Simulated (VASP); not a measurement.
Input of a VASP 6.6.1 run:

The input INCAR:

```
ALGO = Normal
EDIFF = 1E-7
ENCUT = 520
GGA = PE
ISIF = 2
ISMEAR = 0
LASPH = True
LCHARG = True
LELF = True
LREAL = Auto
LVHAR = True
LWAVE = False
NBANDS = 64
NELM = 60
PREC = Accurate
SIGMA = 0.15
```

File KPOINTS:

```
k-points
0
Gamma
  2 2 1
```

POSCAR

```
Li27HN
1.0
   10.4700000000      0.0000000000      0.0000000000
    0.0000000000     10.4700000000      0.0000000000
    0.0000000000      0.0000000000     16.4900000000
Li N H
27 1 1
Direct
    0.0000000000      0.0000000000      0.0606428138
    0.3333333333      0.0000000000      0.0606428138
    0.6666666667      0.0000000000      0.0606428138
    0.0000000000      0.3333333333      0.0606428138
    0.3333333333      0.3333333333      0.0606428138
    0.6666666667      0.3333333333      0.0606428138
    0.0000000000      0.6666666667      0.0606428138
    0.3333333333      0.6666666667      0.0606428138
    0.6666666667      0.6666666667      0.0606428138
    0.1624689589      0.1639489016      0.1654101880
    0.5042249284      0.1579139446      0.1609456640
    0.8287493792      0.1569964661      0.1608588235
    0.1150157593      0.5021173830      0.2016862341
    0.5050319007      0.5021865330      0.1630132808
    0.8483483286      0.4968338109      0.1765579745
    0.1709680993      0.8436214900      0.1648672529
    0.5143166189      0.8320898758      0.1658692541
    0.8282464183      0.8498157593      0.1598352335
   -0.0055161414      0.0060876791      0.2689457853
    0.3398410697      0.0026860554      0.2673258338
    0.6722943649     -0.0000068768      0.2728953305
   -0.0358557784      0.3289548233      0.2732884779
    0.3481239733      0.3283324737      0.2610605822
    0.6563092646      0.3216281757      0.2645994542
   -0.0166777459      0.6932496657      0.2648224985
    0.3559649475      0.6704080229      0.2661041844
    0.6975515759      0.6503573066      0.2692156458
    0.9511882521      0.5134182426      0.2685036386
    0.9577340974      0.5159636103      0.3311687083
```

Potentials or basis: VASP PAW PBE potentials, release 64 (Li_sv, N, H).

Run with:

```console
$ cat potpaw_PBE.64/Li_sv/POTCAR potpaw_PBE.64/N/POTCAR potpaw_PBE.64/H/POTCAR > POTCAR
$ mpirun -np 1 vasp_std > vasp.out
```

(1) Estimate the band gap on the k mesh.

(2) What does it give for the largest force?

## Answers

(1) zero (an odd number of electrons rules out a gap without spin polarisation).

(2) 0.204 eV/Å.

Caveat: there is no dipole correction, which matters where the two faces differ.

Timing: the PBE single point behind this (29 atoms in its input) took 26 min (wall time) on one MPI rank of Intel Xeon Platinum 8259CL (Skylake/Cascade Lake). The host was shared with other jobs.
